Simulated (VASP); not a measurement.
Here is a VASP 6.6.1 calculation.

INCAR

```
PREC = Accurate
ENCUT = 520
EDIFF = 1E-6
ISMEAR = 0
SIGMA = 0.15
LREAL = F
LASPH = T
NELM = 60
ALGO = Fast
ISIF = 2
LWAVE = F
LCHARG = F
NBANDS = 16
```

File KPOINTS:

```
Automatic mesh
0
Gamma
  14 14 14
```

Contents of POSCAR:

```
YSe
1.0
    0.0000000000      2.9396875000      2.9396875000
    2.8750000000      0.0646875000      2.8750000000
    2.8750000000      2.8750000000      0.0646875000
Y Se
1 1
Direct
    0.0000000000      0.0000000000      0.0000000000
    0.5000000000      0.5000000000      0.5000000000
```

Potentials or basis: VASP PAW LDA potentials, release 64 (Y_sv, Se).

Command:

```bash
$ cat potpaw_LDA.64/Y_sv/POTCAR potpaw_LDA.64/Se/POTCAR > POTCAR
$ mpirun -np 1 vasp_std > vasp.out
```

**Question.** What does it give for the band gap on the k mesh?

**Answer.** Zero (an odd number of electrons rules out a gap without spin polarisation).

**Question.** Estimate the pressure.

**Answer.** -4.5 GPa.

Stress tensor (GPa, compression positive):
```
-4.51  0.00  0.00
 0.00 -4.46 -0.67
 0.00 -0.67 -4.46
```

Caveat: the cell differs from its parent crystal (strain +0.0450 x Voigt [0, 0, 0, 1, 0, 0]); the cell stands under tension; an odd number of electrons without spin polarisation forces a metal; a magnetic or distorted state may lie lower.

Time and hardware: the LDA single point behind this (2 atoms in its input) took 3.9 min of wall time on one MPI rank of virtual AMD Turin. The host was shared, so the time is rough.
